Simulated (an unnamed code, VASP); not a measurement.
This is a calculation of SiO2 for VASP 6.6.1.

INCAR

```
SYSTEM = SiO2
  PREC = Accurate
  ENCUT = 600
  EDIFF = 1E-6
  ISMEAR = -1
  SIGMA = 0.05
  LREAL = .FALSE.
  LASPH = .TRUE.
  NELM = 120
  ALGO = Normal
  ISIF = 2
  LWAVE = .FALSE.
  LCHARG = .FALSE.
  GGA = PE
  NBANDS = 34
  GGA_COMPAT = .FALSE.
```

Contents of KPOINTS:

```
Automatic mesh
0
G
  4 4 3
  0 0 0
```

The input POSCAR:

```
SiO2
1.0
    4.9165578074      0.0000000000      0.0000000000
   -2.4582789037      4.2578639604      0.0000000000
    0.0000000000      0.0000000000      5.4316252501
Si O
3 6
Direct
    0.4687982300      0.0000000000      0.6666666667
    0.5312017700      0.5312017700      0.0000000000
    0.0000000000      0.4687982300      0.3333333333
    0.7314397900      0.1445383600      0.4521804000
    0.8554616400      0.5869014300      0.1188470667
    0.4130985700      0.2685602100      0.7855137333
    0.2685602100      0.4130985700      0.2144862667
    0.5869014300      0.8554616400      0.8811529333
    0.1445383600      0.7314397900      0.5478196000
```

Potentials or basis: VASP PAW PBE potentials, release 64 (Si, O).

Command:

```sh
$ cat potpaw_PBE.64/Si/POTCAR potpaw_PBE.64/O/POTCAR > POTCAR
$ mpirun -np 1 vasp_std > vasp.out
```

Problem. Set up the same calculation for the unnamed code. Potentials there: unnamed-code PAW.

Solution. As run (the cutoff follows the program's own potentials):

input.yaml

```yaml
crystal:
  lattice:
    - [4.9165578074, 0.0, 0.0]
    - [-2.4582789037, 4.2578639604, 0.0]
    - [0.0, 0.0, 5.4316252501]
  atoms:
    - { symbol: Si, position: [0.46879823, 0.0, 0.6666666667] }
    - { symbol: Si, position: [0.53120177, 0.53120177, 0.0] }
    - { symbol: Si, position: [0.0, 0.46879823, 0.3333333333] }
    - { symbol: O, position: [0.73143979, 0.14453836, 0.4521804] }
    - { symbol: O, position: [0.85546164, 0.58690143, 0.1188470667] }
    - { symbol: O, position: [0.41309857, 0.26856021, 0.7855137333] }
    - { symbol: O, position: [0.26856021, 0.41309857, 0.2144862667] }
    - { symbol: O, position: [0.58690143, 0.85546164, 0.8811529333] }
    - { symbol: O, position: [0.14453836, 0.73143979, 0.5478196] }
hamiltonian:
  xc: pbe
  pseudopotentials: { kind: paw }
kpoints:
  mp_grid: { grid: [4, 4, 3] }
scf:
  occupations: { method: fermi_dirac, width: 0.05 }
output:
  forces: true
  stress: true
  eigenvalues: true
```

Potentials or basis: unnamed-code PAW.

Launch:

```bash
$ dft run input.yaml --threads 4 --pin off --max-ram 11264MiB --backend cpu --events-out ev --progress --plain --runs-dir out
```

Both were run:

|  | VASP | unnamed code | unnamed code less VASP |
| --- | --- | --- | --- |
| gap on the k mesh at the Fermi level (eV) | 5.97 | 5.97 | -0.004 |
| least direct gap on the mesh (eV) | 6.26 | 6.25 | -0.007 |
| pressure (GPa) | 5.5 | 5.6 | +0.11 |
| traceless stress, the component that is largest in VASP (GPa) | -0.11 | -0.13 | -0.021 |
| rms of the force components (eV/Å) | 0.130 | 0.135 | +0.0047 |

Atom by atom the forces differ by 0.007 eV/Å (rms over components).

Noted on the unnamed code's run: odd divisions of the mesh miss points on the zone boundary, where band edges often lie, so the gap on the mesh can be too wide.

Cost of the runs:

|  | VASP | unnamed code |
| --- | --- | --- |
| wall time | not given | 1.1 s |
| run on | 1 core | 4 threads |
| processor | Intel Xeon Platinum 8375C (Ice Lake) | Arm Neoverse V1 |
| launch command | `mpirun -np 1 vasp_std > vasp.out` | `dft run input.yaml --threads 4 --pin off --max-ram 11264MiB --backend cpu --events-out ev --progress --plain --runs-dir out` |

Each run was timed once on a host shared with other jobs, which can slow it. A time includes anything else that the run computed. The unnamed code was a development build.
